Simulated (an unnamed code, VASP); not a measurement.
## One calculation of Ga3Sb, two programs

```
CELL_PARAMETERS angstrom
-2.15880 2.15880 4.76048
2.15880 -2.15880 4.76048
2.15880 2.15880 -4.76048
ATOMIC_POSITIONS crystal
Ga 0.75000 0.25000 0.50000
Ga 0.25000 0.75000 0.50000
Ga 0.50000 0.50000 0.00000
Sb 0.00000 0.00000 0.00000
```

Alike in both runs: task single point; functional PBE; k mesh 6 × 6 × 6; occupations gaussian, width 0.1 eV; no spin polarisation.

|  | VASP | unnamed code |
| --- | --- | --- |
| version | VASP 6.6.1 | unnamed code |
| potentials or method | VASP PAW PBE potentials, release 64 (Ga_d, Sb) | scalar-relativistic, plane waves, PAW |
| plane-wave cutoff (eV) | 520 | 420 |
| valence electrons in the cell | 44 | 54 |

|  | VASP | unnamed code | unnamed code less VASP |
| --- | --- | --- | --- |
| gap on the k mesh at the Fermi level (eV) | none | none | - |
| pressure (GPa) | -0.2 | -0.2 | +0.04 |
| traceless stress, the component that is largest in VASP (GPa) | -1.90 | -1.89 | +0.008 |

A gap of «none» marks a metal or a gap that the smearing closes. VASP's potentials hold 44 valence electrons a cell and the unnamed code's 54, so a difference there can come from the potentials and not from the codes.

Spin-orbit coupling is off throughout.

Run times:

|  | VASP | unnamed code |
| --- | --- | --- |
| wall time | not given | 6.5 s |
| run on | 1 core | 1 thread |
| processor | AMD EPYC 9R14 (Zen 4) | Intel Xeon at 2.7 GHz |
| launch command | `mpirun -np 1 vasp_std > vasp.out` | `dft run input.yaml --threads 1 --pin off --max-ram 2560MiB --backend cpu --events-out ev --progress --plain --runs-dir out` |

Each run was timed once on a shared host, so it is rough. A run may also have computed things that aren't shown. The unnamed code was a development build. These times show the scale of the cost.
